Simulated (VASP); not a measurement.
# TaBi2O2 (C2) in VASP: single point with PBE

Aim: the single point of TaBi2O2 with PBE.

Everything below comes from runs of VASP 6.6.1. Logs are shortened: lines on timing, memory, paths and dates and some standing lists are left out, and cuts for length are marked.

## 1. The cell of the first run

The structure is monoclinic, space group C2 (No. 5). Conventional cell: a = 5.420 Å, b = 5.425 Å, c = 8.029 Å, α = 90.00°, β = 99.34°, γ = 90.00°. Within 2.6 Å of Ta (site symmetry 2) lie 4 O at 1.93 to 1.97 Å. Within 4.0 Å of Bi (site symmetry 1) lie 8 Bi at 3.06 to 3.83 Å and 1 Ta at 3.22 Å and 3 O at 3.31 to 3.74 Å. O (site symmetry 1) has 2 Ta at 1.93 to 1.97 Å within 2.6 Å.

The cell was generated, and may not be a known phase.

## 2. Single point, PBE

The input, INCAR:

```
SYSTEM = TaBi2O2
  PREC = Accurate
  ENCUT = 600
  EDIFF = 1E-6
  ISMEAR = 0
  SIGMA = 0.1
  LREAL = .FALSE.
  LASPH = .TRUE.
  NELM = 120
  ALGO = Normal
  ISIF = 2
  LWAVE = .FALSE.
  LCHARG = .FALSE.
  GGA = PE
  NBANDS = 34
  GGA_COMPAT = .FALSE.
```

The input, KPOINTS:

```
Automatic mesh
0
G
  4 4 2
  0 0 0
```

The input, POSCAR:

```
TaBi2O2
1.0
    2.7016511597     -2.7122647061      0.2149083338
    2.7016511597      2.7122647061      0.2149083338
    0.6708267785      0.0000000000      8.0011799102
Ta Bi O
1 2 2
Direct
    0.9764285608      0.0235714392      1.0000000000
    0.1471689009      0.2814720379      0.6026114595
    0.7185279621      0.8528310991      0.3973885405
    0.4933671630      0.0215475669      0.9545955430
    0.9784524331      0.5066328370      0.0454044570
```

Potentials or basis: VASP PAW PBE potentials, release 64 (Ta_pv, Bi_d, O).

On the command line:

```
$ cat potpaw_PBE.64/Ta_pv/POTCAR potpaw_PBE.64/Bi_d/POTCAR potpaw_PBE.64/O/POTCAR > POTCAR
$ mpirun -np 1 vasp_std > vasp.out
```

OUTCAR:

```text
SYSTEM = TaBi2O2
   PREC = Accurate
   ENCUT = 600
   EDIFF = 1E-6
   ISMEAR = 0
   LREAL = .FALSE.
   LASPH = .TRUE.
   NELM = 120
   ISIF = 2
   GGA = PE

 ion  position               nearest neighbor table
   1  0.976  0.024  0.000-   4 1.93   5 1.93   4 1.97   5 1.97   3 3.22   2 3.22
   2  0.147  0.281  0.603-   3 3.06   3 3.16   3 3.16   1 3.22   3 3.26
   3  0.719  0.853  0.397-   2 3.06   2 3.16   2 3.16   1 3.22   2 3.26
   4  0.493  0.022  0.955-   1 1.93   1 1.97
   5  0.978  0.507  0.045-   1 1.93   1 1.97

  LATTYP: Found a base centered monoclinic cell.
 ALAT       =     5.4203706813
 B/A-ratio  =     1.0007672411
 C/A-ratio  =     1.4813105089
 COS(beta)  =    -0.1623040735

  Lattice vectors:

 A1 = (  -2.7016511597,   2.7122647061,  -0.2149083338)
 A2 = (  -2.7016511597,  -2.7122647061,  -0.2149083338)
 A3 = (   0.6708267785,   0.0000000000,   8.0011799102)

Analysis of symmetry for initial positions (statically):
=====================================================================
 Subroutine PRICEL returns:
 Original cell was already a primitive cell.

 Routine SETGRP: Setting up the symmetry group for a
 base centered monoclinic supercell.

 Subroutine GETGRP returns: Found  2 space group operations
 (whereof  2 operations were pure point group operations)
 out of a pool of  4 trial point group operations.

The static configuration has the point symmetry C_2 .

Analysis of symmetry for dynamics (positions and initial velocities):
=====================================================================
 Subroutine PRICEL returns:
 Original cell was already a primitive cell.

 Routine SETGRP: Setting up the symmetry group for a
 base centered monoclinic supercell.

 Subroutine GETGRP returns: Found  2 space group operations
 (whereof  2 operations were pure point group operations)
 out of a pool of  4 trial point group operations.

The dynamic configuration has the point symmetry C_2 .

 Subroutine INISYM returns: Found  2 space group operations
 (whereof  2 operations are pure point group operations),
 and found     1 'primitive' translations

----------------------------------------------------------------------------------------

                                     Primitive cell

  volume of cell :     116.4767

[... 82 lines left out ...]
   NELM   =    120;   NELMIN=  2; NELMDL= -5     # of ELM steps
   EDIFF  = 0.1E-05   stopping-criterion for ELM
   LREAL  =      F    real-space projection
   EDIFFG = 0.1E-04   stopping-criterion for IOM
   NSW    =      0    number of steps for IOM
   IBRION =     -1    ionic relax: 0-MD 1-quasi-New 2-CG
   NFREE  =      0    steps in history (QN), initial steepest desc. (CG)
   ISIF   =      2    stress and relaxation
   ISYM   =      2    0-nonsym 1-usesym 2-fastsym
   POTIM  = 0.5000    time-step for ionic-motion
   TEBEG  =    0.0;   TEEND  =   0.0 temperature during run
   PSTRESS=    0.0 pullay stress
   NELECT =      53.0000    total number of electrons
   NUPDOWN=      -1.0000    fix difference up-down
   EMIN   =  10.00;   EMAX   =-10.00  energy-range for DOS
   EFERMI =   0.00;   METHOD = LEGACY
   ISMEAR =     0;   SIGMA  =   0.10  broadening in eV -4-tet -1-fermi 0-gaus
   EFERMI_NEDOS =   21; number of points for ismear=-14 and -15
   IALGO  =     38    algorithm
   IMIX   =      4    mixing-type and parameters
     AMIX     =   0.40;   BMIX     =  1.00
     AMIX_MAG =   1.60;   BMIX_MAG =  1.00
  volume/ion in A,a.u.               =      23.30       157.20
  Fermi-wavevector in a.u.,A,eV,Ry     =   1.259178  2.379501 21.572427  1.585529
  Thomas-Fermi vector in A             =   2.392751
   LORBIT       =      0    0 simple, 1 ext, 2 COOP (PROOUT), +10 PAW based schemes
   GGA     = PE    functional components
   LHFCALC =     F    Hartree Fock is set to
   AEXX    =    0.0000 exact exchange contribution
   IVDW    =     0    specifies the selected vdW correction
   LEPSILON=     F    determine dielectric tensor
   LRPA    =     F    only Hartree local field effects (RPA)
 non-spin polarized calculation
 Gauss-broadening in eV      SIGMA  =   0.10
  energy-cutoff  :      600.00
  volume of cell :      116.48
 maximum number of plane-waves:      3904
 NGX is ok and might be reduce to    32
   NGX = 15   NGY = 15   NGZ = 33

 number of electron      53.0000000 magnetization

 Free energy of the ion-electron system (eV)
  ---------------------------------------------------
  ext. energy  EPLUGINS =         0.00000000
  ---------------------------------------------------
  free energy    TOTEN  =       -35.95927110 eV

  energy without entropy =      -35.94454835  energy(sigma->0) =      -35.95190972

 E-fermi :   5.1696     XC(G=0):  -9.6184

 val. band max:        5.1656561919   @ k =   0.2500   0.0000   0.5000
 cond. band min:       5.2457569792   @ k =   0.0000   0.0000   0.0000
 fundamental gap:      0.0801007874
 Fermi energy:         5.1695539172

 k-point     1 :       0.0000    0.0000    0.0000
  band No.  band energies     occupation
      1     -31.2175      2.00000
      2     -31.2173      2.00000
      3     -31.1135      2.00000
      4     -17.8327      2.00000
      5     -17.8292      2.00000
      6     -17.7436      2.00000
[... 507 lines left out ...]
     33       9.7942      0.00000
     34      10.0305      0.00000

------------------------ aborting loop because EDIFF is reached ----------------------------------------

  FORCE on cell =-STRESS in cart. coord.  units (eV):
  Direction    XX          YY          ZZ          XY          YZ          ZX
  --------------------------------------------------------------------------------------
  -------------------------------------------------------------------------------------
  Total        1.1147603      1.2035283     -0.6235939      0.0000000      0.0000000      0.4252575
  in kB       15.3339076     16.5549415     -8.5777470      0.0000000      0.0000000      5.8495623
  external PRESSURE =       7.7703673 kB  Pullay stress =       0.0000000 kB

 VOLUME and BASIS-vectors are now :
 -----------------------------------------------------------------------------
  energy-cutoff  :      600.00
  volume of cell :      116.48
      direct lattice vectors                 reciprocal lattice vectors
     2.701651160 -2.712264706  0.214908334     0.186314594 -0.184347788 -0.015620798
     2.701651160  2.712264706  0.214908334     0.186314594  0.184347788 -0.015620798
     0.670826779  0.000000000  8.001179910    -0.010008664  0.000000000  0.125820703

 POSITION                                       TOTAL-FORCE (eV/Angst)
 -----------------------------------------------------------------------------------
      2.70165     -2.58440      0.21491        -0.000000     -0.101285     -0.000000
      1.56229      0.36427      4.91372         0.032435      0.005500     -0.135946
      4.51184      0.36427      3.51728        -0.032435      0.005500      0.135946
      2.03149     -1.27970      7.74855        -0.066755      0.045143      0.072650
      4.04264     -1.27970      0.68245         0.066755      0.045143     -0.072650
 -----------------------------------------------------------------------------------
    total drift:                               -0.000000      0.000144     -0.000000

  FREE ENERGIE OF THE ION-ELECTRON SYSTEM (eV)
  ---------------------------------------------------
  free  energy   TOTEN  =       -35.9592710956 eV

  energy  without entropy=      -35.9445483478  energy(sigma->0) =      -35.95190972
```

OSZICAR:

```text
N       E                     dE             d eps       ncg     rms          rms(c)
DAV:   1     0.649320999642E+03    0.64932E+03   -0.29371E+04   952   0.193E+03
DAV:   2     0.453727061253E+02   -0.60395E+03   -0.58776E+03   976   0.522E+02
DAV:   3    -0.380867671743E+02   -0.83459E+02   -0.81987E+02  1186   0.197E+02
DAV:   4    -0.422752923714E+02   -0.41885E+01   -0.41595E+01  1152   0.448E+01
DAV:   5    -0.424344821555E+02   -0.15919E+00   -0.15906E+00  1348   0.882E+00    0.286E+01
DAV:   6    -0.364160131457E+02    0.60185E+01   -0.33472E+01  1160   0.305E+01    0.107E+01
DAV:   7    -0.361295599935E+02    0.28645E+00   -0.54834E+00  1120   0.103E+01    0.862E+00
DAV:   8    -0.359755591478E+02    0.15400E+00   -0.10989E+00  1096   0.491E+00    0.970E-01
DAV:   9    -0.359592363738E+02    0.16323E-01   -0.13734E-01  1102   0.149E+00    0.459E-01
DAV:  10    -0.359588606260E+02    0.37575E-03   -0.93909E-03  1196   0.567E-01    0.184E-01
DAV:  11    -0.359592564494E+02   -0.39582E-03   -0.27711E-03  1104   0.301E-01    0.369E-02
DAV:  12    -0.359592582014E+02   -0.17520E-05   -0.48939E-04  1138   0.112E-01    0.191E-02
DAV:  13    -0.359592680067E+02   -0.98053E-05   -0.49592E-05  1102   0.422E-02    0.679E-03
DAV:  14    -0.359592708312E+02   -0.28245E-05   -0.73197E-06  1080   0.188E-02    0.348E-03
DAV:  15    -0.359592710956E+02   -0.26435E-06   -0.21575E-06   774   0.818E-03
   1 F= -.35959271E+02 E0= -.35951910E+02  d E =-.147227E-01
```

Run time: 42 s. Hardware: 1 thread of Intel Xeon 8481C, shared host; peak memory 0.28 GiB.

Results:

```yaml
Free_energy: -35.9593 eV
Pressure: 0.8 GPa
Largest_force: 0.140 eV/Å
Band_gap_on_the_k_mesh: zero (an odd number of electrons rules out a gap without spin polarisation)
```

Forces on the atoms (eV/Å):
```
Ta   0.000 -0.101  0.000
Bi   0.032  0.005 -0.136
Bi  -0.032  0.005  0.136
O   -0.067  0.045  0.073
O    0.067  0.045 -0.073
```

Stress tensor (GPa, compression positive):
```
 1.53  0.00  0.58
 0.00  1.66  0.00
 0.58  0.00 -0.86
```

Caveat: the k points lie up to 0.41 Å⁻¹ apart, too coarse for converged energies and pressures of a metal; spin-orbit coupling is left out, which moves the levels of the heavy elements.

The gap in the log of VASP goes by the Fermi energy; the results here count the filled bands.